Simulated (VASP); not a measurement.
Here is a VASP 6.6.1 calculation.

File INCAR:

```
PREC = Accurate
ENCUT = 520
EDIFF = 1E-7
ISMEAR = 0
SIGMA = 0.02
LREAL = False
LASPH = True
NELM = 100
ALGO = Normal
ISIF = 2
LWAVE = False
LCHARG = False
GGA = PE
NBANDS = 18
```

File KPOINTS:

```
Automatic mesh
0
Gamma
  8 1 6
```

The input POSCAR:

```
P
1.0
    3.1544791341      0.0000000000      0.0000000000
    0.0000000000     33.2941313444      0.0000000000
    0.0000000000      0.0000000000      4.7526074173
P
4
Direct
    0.0000000000      0.9684485227      0.5905155529
    0.0000000000      0.0315514773      0.4094844471
    0.5000000000      0.0315514773      0.0905155529
    0.5000000000      0.9684485227      0.9094844471
```

Potentials or basis: VASP PAW PBE potentials, release 64 (P).

Run with:

```sh
$ cat potpaw_PBE.64/P/POTCAR > POTCAR
$ mpirun -np 1 vasp_std > vasp.out
```

(1) Estimate the band gap on the k mesh.

(2) Estimate the largest force.

## Answers

(1) 0.81 eV (least direct gap 0.82 eV).

(2) 0.055 eV/Å.

Caveat: the cell differs from its parent crystal (biaxial strain in the a-b plane: -4.5 %, then relaxed in part); there is no dipole correction, which matters where the two faces differ.

The PBE single point behind this (4 atoms in its input) took 3 min (wall time) on one MPI rank of Intel Xeon Platinum 8488C (Sapphire Rapids). The host was shared, so the time is rough.
